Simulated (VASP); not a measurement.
# MgO in VASP: a series of runs

The runs below take MgO through single point, with LDA.

Program: VASP 6.6.1. These are calculated values, not measurements. Logs are shortened: lines on timing, memory, paths and dates and some standing lists are left out, and cuts for length are marked.

### Step 1. The cell of the first run

The cell holds a slab with vacuum, 2 atoms: a = 3.124 Å, b = 3.124 Å, c = 28.000 Å, α = 90.00°, β = 90.00°, γ = 120.00°.

### Step 2. Single point, LDA

The input, INCAR:

```
SYSTEM = MgO
  PREC = Accurate
  ENCUT = 520
  EDIFF = 1E-6
  ISMEAR = 0
  SIGMA = 0.02
  LREAL = .False.
  LASPH = .True.
  NELM = 120
  ALGO = Normal
  ISIF = 2
  LWAVE = .False.
  LCHARG = .False.
  LDIPOL = .True.
  IDIPOL = 3
  DIPOL = 0.5 0.5 0.500
  GGA = CA
  NBANDS = 11
  GGA_COMPAT = .False.
  NELMDL = -8
```

The input, KPOINTS:

```
regular mesh
0
Gamma
  9 9 1
  0 0 0
```

The input, POSCAR:

```
MgO
1.0
    3.1240000000      0.0000000000      0.0000000000
   -1.5620000000      2.7054633614      0.0000000000
    0.0000000000      0.0000000000     28.0000000000
Mg O
1 1
Direct
    0.3333333333      0.6666666667      0.5153035714
    0.6666666667      0.3333333333      0.4846964286
```

Potentials or basis: VASP PAW LDA potentials, release 64 (Mg, O).

Started as:

```
$ cat potpaw_LDA.64/Mg/POTCAR potpaw_LDA.64/O/POTCAR > POTCAR
$ mpirun -np 1 vasp_std > vasp.out
```

OUTCAR:

```text
SYSTEM = MgO
   PREC = Accurate
   ENCUT = 520
   EDIFF = 1E-6
   ISMEAR = 0
   LREAL = .False.
   LASPH = .True.
   NELM = 120
   ISIF = 2
   GGA = CA
   NELMDL = -8

 ion  position               nearest neighbor table
   1  0.333  0.667  0.515-   2 2.00   2 2.00   2 2.00
   2  0.667  0.333  0.485-   1 2.00   1 2.00   1 2.00

  LATTYP: Found a hexagonal cell.
 ALAT       =     3.1240000000
 C/A-ratio  =     8.9628681178

  Lattice vectors:

 A1 = (   3.1240000000,   0.0000000000,   0.0000000000)
 A2 = (  -1.5620000000,   2.7054633614,   0.0000000000)
 A3 = (   0.0000000000,   0.0000000000,  28.0000000000)

Analysis of symmetry for initial positions (statically):
=====================================================================
 Subroutine PRICEL returns:
 Original cell was already a primitive cell.

 Routine SETGRP: Setting up the symmetry group for a
 hexagonal supercell.

 Subroutine GETGRP returns: Found  6 space group operations
 (whereof  6 operations were pure point group operations)
 out of a pool of 24 trial point group operations.

The static configuration has the point symmetry C_3v.

Analysis of symmetry for dynamics (positions and initial velocities):
=====================================================================
 Subroutine PRICEL returns:
 Original cell was already a primitive cell.

 Routine SETGRP: Setting up the symmetry group for a
 hexagonal supercell.

 Subroutine GETGRP returns: Found  6 space group operations
 (whereof  6 operations were pure point group operations)
 out of a pool of 24 trial point group operations.

The dynamic configuration has the point symmetry C_3v.

 Subroutine INISYM returns: Found  6 space group operations
 (whereof  6 operations are pure point group operations),
 and found     1 'primitive' translations

----------------------------------------------------------------------------------------

                                     Primitive cell

  volume of cell :     236.6523

  direct lattice vectors                    reciprocal lattice vectors
     3.124000000  0.000000000  0.000000000     0.320102433  0.184811226  0.000000000
    -1.562000000  2.705463361  0.000000000     0.000000000  0.369622451  0.000000000
     0.000000000  0.000000000 28.000000000     0.000000000  0.000000000  0.035714286

  length of vectors
     3.124000000  3.124000000 28.000000000     0.369622451  0.369622451  0.035714286
[... 80 lines left out ...]
   NUPDOWN=      -1.0000    fix difference up-down
   EMIN   =  10.00;   EMAX   =-10.00  energy-range for DOS
   EFERMI =   0.00;   METHOD = LEGACY
   ISMEAR =     0;   SIGMA  =   0.02  broadening in eV -4-tet -1-fermi 0-gaus
   EFERMI_NEDOS =   21; number of points for ismear=-14 and -15
   IALGO  =     38    algorithm
   IMIX   =      4    mixing-type and parameters
     AMIX     =   0.40;   BMIX     =  1.00
     AMIX_MAG =   1.60;   BMIX_MAG =  1.00
  volume/ion in A,a.u.               =     118.33       798.50
  Fermi-wavevector in a.u.,A,eV,Ry     =   0.529340  1.000307  3.812362  0.280201
  Thomas-Fermi vector in A             =   1.551391
   LORBIT       =      0    0 simple, 1 ext, 2 COOP (PROOUT), +10 PAW based schemes
   GGA     = CA    functional components
   LHFCALC =     F    Hartree Fock is set to
   AEXX    =    0.0000 exact exchange contribution
   IVDW    =     0    specifies the selected vdW correction
   LEPSILON=     F    determine dielectric tensor
   LRPA    =     F    only Hartree local field effects (RPA)
 non-spin polarized calculation
 Gauss-broadening in eV      SIGMA  =   0.02
  energy-cutoff  :      520.00
  volume of cell :      236.65
 maximum number of plane-waves:      6414
 NGX is ok and might be reduce to    24
   NGX = 11   NGY = 11   NGZ =105

 number of electron       8.0000000 magnetization

 dipolmoment           0.000000      0.000000     -0.286323 electrons x Angstroem

 Free energy of the ion-electron system (eV)
  ---------------------------------------------------
  ext. energy  EPLUGINS =         0.00000000
  ---------------------------------------------------
  free energy    TOTEN  =       -10.23026773 eV

  energy without entropy =      -10.23026773  energy(sigma->0) =      -10.23026773

 E-fermi :  -5.0196     XC(G=0):  -1.6052

 val. band max:       -5.1315038430   @ k =   0.0000   0.0000   0.0000
 cond. band min:      -4.8456508849   @ k =   0.0000   0.0000   0.0000
 fundamental gap:      0.2858529581
 Fermi energy:        -5.0196227607

 k-point     1 :       0.0000    0.0000    0.0000
  band No.  band energies     occupation
      1     -20.6440      2.00000
      2      -7.9518      2.00000
      3      -5.1315      2.00000
      4      -5.1315      2.00000
      5      -4.8457      0.00000
      6      -2.3821      0.00000
      7      -1.7950      0.00000
      8      -0.8023      0.00000
      9       0.5158      0.00000
     10       1.9276      0.00000
     11       3.0847      0.00000
[... 141 lines left out ...]
 k-point    12 :       0.3333    0.3333    0.0000
  band No.  band energies     occupation
      1     -20.0419      2.00000
      2      -6.9986      2.00000
      3      -6.7883      2.00000
      4      -5.9383      2.00000
      5      -0.3082      0.00000
      6      -0.1436      0.00000
      7       0.9315      0.00000
      8       4.0523      0.00000
      9       4.3519      0.00000
     10       4.4117      0.00000
     11       4.9313      0.00000

------------------------ aborting loop because EDIFF is reached ----------------------------------------

 vacuum level on the upper side and lower side of the slab       (xc-potential included)        -3.064         2.999

  FORCE on cell =-STRESS in cart. coord.  units (eV):
  Direction    XX          YY          ZZ          XY          YZ          ZX
  --------------------------------------------------------------------------------------
  -------------------------------------------------------------------------------------
  Total       -0.1191201     -0.1191201     -3.5534095      0.0000000      0.0000000      0.0000000
  in kB       -0.8064638     -0.8064638    -24.0572025      0.0000000      0.0000000      0.0000000
  external PRESSURE =      -8.5567100 kB  Pullay stress =       0.0000000 kB

 VOLUME and BASIS-vectors are now :
 -----------------------------------------------------------------------------
  energy-cutoff  :      520.00
  volume of cell :      236.65
      direct lattice vectors                 reciprocal lattice vectors
     3.124000000  0.000000000  0.000000000     0.320102433  0.184811226  0.000000000
    -1.562000000  2.705463361  0.000000000     0.000000000  0.369622451  0.000000000
     0.000000000  0.000000000 28.000000000     0.000000000  0.000000000  0.035714286

 POSITION                                       TOTAL-FORCE (eV/Angst)
 -----------------------------------------------------------------------------------
     -0.00000      1.80364     14.42850        -0.000000      0.000000     -4.160044
      1.56200      0.90182     13.57150         0.000000     -0.000000      4.160044
 -----------------------------------------------------------------------------------
    total drift:                               -0.000000      0.000000     -0.000555

  FREE ENERGIE OF THE ION-ELECTRON SYSTEM (eV)
  ---------------------------------------------------
  free  energy   TOTEN  =       -10.2302677275 eV

  energy  without entropy=      -10.2302677275  energy(sigma->0) =      -10.23026773

 vacuum level on the upper side and lower side of the slab        -2.394         3.787
```

OSZICAR:

```text
N       E                     dE             d eps       ncg     rms          rms(c)
DAV:   1     0.597265389891E+02    0.59727E+02   -0.25420E+03   288   0.459E+02
DAV:   2    -0.509052837153E+01   -0.64817E+02   -0.58851E+02   420   0.101E+02
DAV:   3    -0.140679553593E+02   -0.89774E+01   -0.89666E+01   340   0.507E+01
[... 18 lines left out ...]
DAV:  22    -0.102302529831E+02   -0.31949E-04   -0.71929E-06   310   0.527E-03    0.152E-03
DAV:  23    -0.102302603752E+02   -0.73921E-05   -0.93690E-07   316   0.195E-03    0.510E-04
DAV:  24    -0.102302651612E+02   -0.47859E-05   -0.22742E-07   279   0.120E-03    0.229E-04
DAV:  25    -0.102302670240E+02   -0.18628E-05   -0.37925E-08   302   0.562E-04    0.206E-04
DAV:  26    -0.102302677275E+02   -0.70353E-06   -0.24052E-08   293   0.409E-04
   1 F= -.10230268E+02 E0= -.10230268E+02  d E =-.715101E-17
```

stdout:

```text
POSCAR found type information on POSCAR MgO
 POSCAR found :  2 types and       2 ions
 scaLAPACK will be used
 LDA part: xc-table for (Slater(with rela. corr.)+CA(PZ))
 , standard interpolation
 POSCAR, INCAR and KPOINTS ok, starting setup
 FFT: planning ... GRIDC
 FFT: planning ... GRID_SOFT
 FFT: planning ... GRID
 WAVECAR not read
 entering main loop
```

Run time: 20 s. Hardware: 1 thread of Intel Xeon 6975P-C (Granite Rapids), shared host; peak memory 0.26 GiB.

Results:

```
Free energy            : -10.2303 eV
Largest force          : 4.160 eV/Å
Band gap on the k mesh : 0.29 eV, direct
```

Forces in eV/Å, atoms in the order of the input:
```
Mg   0.000  0.000 -4.160
O    0.000  0.000  4.160
```

### Step 3. Single point, LDA

The input, INCAR:

```
  PREC = Accurate
  ENCUT = 520
  EDIFF = 1E-6
  ISMEAR = 0
  SIGMA = 0.02
  LREAL = F
  LASPH = T
  NELM = 120
  ALGO = Normal
  ISIF = 2
  LWAVE = F
  LCHARG = F
  LDIPOL = T
  IDIPOL = 3
  DIPOL = 0.5 0.5 0.500
  NBANDS = 11
  GGA_COMPAT = F
  NELMDL = -8
```

The input, KPOINTS:

```
Automatic mesh
0
Gamma
  9 9 1
```

The input, POSCAR:

```
MgO
1.0
    3.1240000000      0.0000000000      0.0000000000
   -1.5620000000      2.7054633614      0.0000000000
    0.0000000000      0.0000000000     28.0000000000
Mg O
1 1
Direct
    0.3333333333      0.6666666667      0.5025535714
    0.6666666667      0.3333333333      0.4974464286
```

Potentials or basis: VASP PAW LDA potentials, release 64 (Mg, O).

Started as:

```
$ cat potpaw_LDA.64/Mg/POTCAR potpaw_LDA.64/O/POTCAR > POTCAR
$ mpirun -np 1 vasp_std > vasp.out
```

OUTCAR:

```text
PREC = Accurate
   ENCUT = 520
   EDIFF = 1E-6
   ISMEAR = 0
   LREAL = F
   LASPH = T
   NELM = 120
   ISIF = 2
   NELMDL = -8

 ion  position               nearest neighbor table
   1  0.333  0.667  0.503-   2 1.81   2 1.81   2 1.81
   2  0.667  0.333  0.497-   1 1.81   1 1.81   1 1.81

  LATTYP: Found a hexagonal cell.
 ALAT       =     3.1240000000
 C/A-ratio  =     8.9628681178

  Lattice vectors:

 A1 = (   3.1240000000,   0.0000000000,   0.0000000000)
[... 344 lines left out ...]
 vacuum level on the upper side and lower side of the slab       (xc-potential included)        -0.759         0.740

  FORCE on cell =-STRESS in cart. coord.  units (eV):
  Direction    XX          YY          ZZ          XY          YZ          ZX
  --------------------------------------------------------------------------------------
  -------------------------------------------------------------------------------------
  Total        3.2812745      3.2812745     -0.1040283     -0.0000000      0.0000000      0.0000000
  in kB       22.2148012     22.2148012     -0.7042896     -0.0000000      0.0000000      0.0000000
  external PRESSURE =      14.5751042 kB  Pullay stress =       0.0000000 kB

 VOLUME and BASIS-vectors are now :
 -----------------------------------------------------------------------------
  energy-cutoff  :      520.00
  volume of cell :      236.65
      direct lattice vectors                 reciprocal lattice vectors
     3.124000000  0.000000000  0.000000000     0.320102433  0.184811226  0.000000000
    -1.562000000  2.705463361  0.000000000     0.000000000  0.369622451  0.000000000
     0.000000000  0.000000000 28.000000000     0.000000000  0.000000000  0.035714286

 POSITION                                       TOTAL-FORCE (eV/Angst)
 -----------------------------------------------------------------------------------
     -0.00000      1.80364     14.07150        -0.000000      0.000000     -0.588020
      1.56200      0.90182     13.92850         0.000000      0.000000      0.588020
 -----------------------------------------------------------------------------------
    total drift:                               -0.000000      0.000000     -0.000492

  FREE ENERGIE OF THE ION-ELECTRON SYSTEM (eV)
  ---------------------------------------------------
  free  energy   TOTEN  =       -11.8768559096 eV

  energy  without entropy=      -11.8768559096  energy(sigma->0) =      -11.87685591

 vacuum level on the upper side and lower side of the slab        -0.131         1.399
```

OSZICAR:

```text
N       E                     dE             d eps       ncg     rms          rms(c)
DAV:   1     0.578327389058E+02    0.57833E+02   -0.26800E+03   304   0.459E+02
DAV:   2    -0.821684608042E+01   -0.66050E+02   -0.57637E+02   404   0.107E+02
DAV:   3    -0.154705076033E+02   -0.72537E+01   -0.72484E+01   324   0.490E+01
[... 16 lines left out ...]
DAV:  20    -0.118768157222E+02   -0.83263E-04   -0.11872E-05   287   0.869E-03    0.112E-03
DAV:  21    -0.118768446047E+02   -0.28883E-04   -0.14422E-06   305   0.340E-03    0.522E-04
DAV:  22    -0.118768510989E+02   -0.64942E-05   -0.96070E-08   304   0.120E-03    0.333E-04
DAV:  23    -0.118768551675E+02   -0.40686E-05   -0.42507E-08   299   0.794E-04    0.136E-04
DAV:  24    -0.118768559096E+02   -0.74211E-06   -0.10916E-08   302   0.454E-04
   1 F= -.11876856E+02 E0= -.11876856E+02  d E =-.622098E-11
```

It took 18 s on 1 thread of Intel Xeon 6975P-C (Granite Rapids), shared host; peak memory 0.26 GiB.

Results:

| Property | Result |
| --- | --- |
| Free energy | -11.8769 eV |
| Largest force | 0.588 eV/Å |
| Band gap on the k mesh | 3.47 eV, indirect (least direct gap 3.64 eV) |

Forces in eV/Å, atoms in the order of the input:
```
Mg   0.000  0.000 -0.588
O    0.000  0.000  0.588
```

### Step 4. Single point, LDA

This run uses another cell than the first one, of 131.32 Å³/atom, 1.110 times its volume.

The input, INCAR:

```
SYSTEM = MgO
  PREC = Accurate
  ENCUT = 520
  EDIFF = 1E-6
  ISMEAR = 0
  SIGMA = 0.02
  LREAL = .FALSE.
  LASPH = .TRUE.
  NELM = 120
  ALGO = Normal
  ISIF = 2
  LWAVE = .FALSE.
  LCHARG = .FALSE.
  LDIPOL = .TRUE.
  IDIPOL = 3
  DIPOL = 0.5 0.5 0.500
  GGA = CA
  NBANDS = 11
  GGA_COMPAT = .FALSE.
  NELMDL = -8
```

The input, KPOINTS:

```
regular mesh
0
G
  9 9 1
  0 0 0
```

The input, POSCAR:

```
MgO
1.0
    3.2910000000      0.0000000000      0.0000000000
   -1.6455000000      2.8500896038      0.0000000000
    0.0000000000      0.0000000000     28.0000000000
Mg O
1 1
Direct
    0.3333333333      0.6666666667      0.5051071429
    0.6666666667      0.3333333333      0.4948928571
```

Started as:

```
$ cat potpaw_LDA.64/Mg/POTCAR potpaw_LDA.64/O/POTCAR > POTCAR
$ mpirun -np 1 vasp_std > vasp.out
```

Wall time 52 s (1 thread of AMD EPYC 7R43 (Zen 3), shared host); peak memory 0.23 GiB.

Results (log left out):

```
Free energy            : -11.8117 eV
Largest force          : 1.539 eV/Å
Band gap on the k mesh : 2.71 eV, indirect (least direct gap 2.94 eV)
```

Forces in eV/Å, atoms in the order of the input:
```
Mg   0.000  0.000 -1.539
O    0.000  0.000  1.539
```

Levels at points of the mesh, in eV from the valence-band top:
```csv
k point,band 1,band 2,band 3,band 4,band 5,band 6,band 7,band 8,band 9
"(0.00, 0.00, 0.00)",-14.99,-1.09,-0.23,-0.23,2.71,4.74,5.19,5.94,6.68
```
